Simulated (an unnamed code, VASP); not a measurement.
Two plane-wave programs on VN2

INCAR

```
PREC = Accurate ; ENCUT = 520
EDIFF = 1E-6 ; ISMEAR = 1
SIGMA = 0.3 ; LREAL = False
LASPH = True ; NELM = 60
ALGO = Normal ; ISIF = 2
LWAVE = False ; LCHARG = False
GGA = PS ; NBANDS = 32
```

KPOINTS

```
Automatic mesh
0
Gamma
  12 12 12
```

The input POSCAR:

```
VN2
1.0
   -2.1507500000      2.1507500000      2.4913500000
    2.1507500000     -2.1507500000      2.4913500000
    2.1507500000      2.1507500000     -2.4913500000
V N
2 4
Direct
    0.2500000000      0.2500000000      0.0000000000
    0.7500000000      0.7500000000      0.0000000000
    0.1151000000      0.6151000000      0.7302000000
    0.6151000000      0.8849000000      0.5000000000
    0.8849000000      0.3849000000      0.2698000000
    0.3849000000      0.1151000000      0.5000000000
```

Input for the unnamed code:

```yaml
crystal:
  lattice:
    - [-2.15075, 2.15075, 2.49135]
    - [2.15075, -2.15075, 2.49135]
    - [2.15075, 2.15075, -2.49135]
  atoms:
    - { symbol: V, position: [0.25, 0.25, 0.0] }
    - { symbol: V, position: [0.75, 0.75, 0.0] }
    - { symbol: "N", position: [0.1151, 0.6151, 0.7302] }
    - { symbol: "N", position: [0.6151, 0.8849, 0.5] }
    - { symbol: "N", position: [0.8849, 0.3849, 0.2698] }
    - { symbol: "N", position: [0.3849, 0.1151, 0.5] }
basis:
  ecutwfc: 420
kpoints:
  mp_grid: { grid: [12, 12, 12] }
hamiltonian:
  xc: pbesol
scf:
  occupations: { method: cold, width: 0.3 }
output:
  forces: true
  stress: true
  eigenvalues: true
```

Alike in both runs: task single point; functional PBEsol; k mesh 12 × 12 × 12; no spin polarisation.

```csv
,VASP,unnamed code
version,VASP 6.6.1,unnamed code
potentials or method,"VASP PAW PBE potentials, release 64 (V_sv, N)","scalar-relativistic, plane waves, PAW"
plane-wave cutoff (eV),520,420
occupations,"methfessel-paxton of order 1, width 0.3 eV","cold, width 0.3 eV"
valence electrons in the cell,46,46
```

The unnamed code gave:

- gap on the k mesh at the Fermi level (eV): none
- pressure (GPa): -11.5
- traceless stress, the component that is largest in VASP (GPa): 0.02
- rms of the force components (eV/Å): 0.215

Q: What did VASP give for the same quantities?

A: gap on the k mesh at the Fermi level (eV): none; pressure (GPa): -10.9; traceless stress, the component that is largest in VASP (GPa): -0.62; rms of the force components (eV/Å): 0.175.

VASP's potentials were made for PBE, not for PBEsol. Atom by atom the forces differ by 0.040 eV/Å (rms over components). A gap of «none» marks a metal or a gap that the smearing closes.

How long it took:

|  | unnamed code | VASP |
| --- | --- | --- |
| wall time | 15 s | not given |
| run on | 1 thread | 1 core |
| processor | Intel Xeon Platinum 8259CL (Skylake/Cascade Lake) | Intel Xeon 8259CL |
| launch command | `dft run input.yaml --threads 1 --pin off --max-ram 2560MiB --backend cpu --events-out ev --progress --plain --runs-dir out` | `mpirun -np 1 vasp_std > vasp.out` |

Each run was timed once on a host shared with other jobs, which can slow it. A time includes anything else that the run computed. The unnamed code was a development build. These times show the scale of the cost.
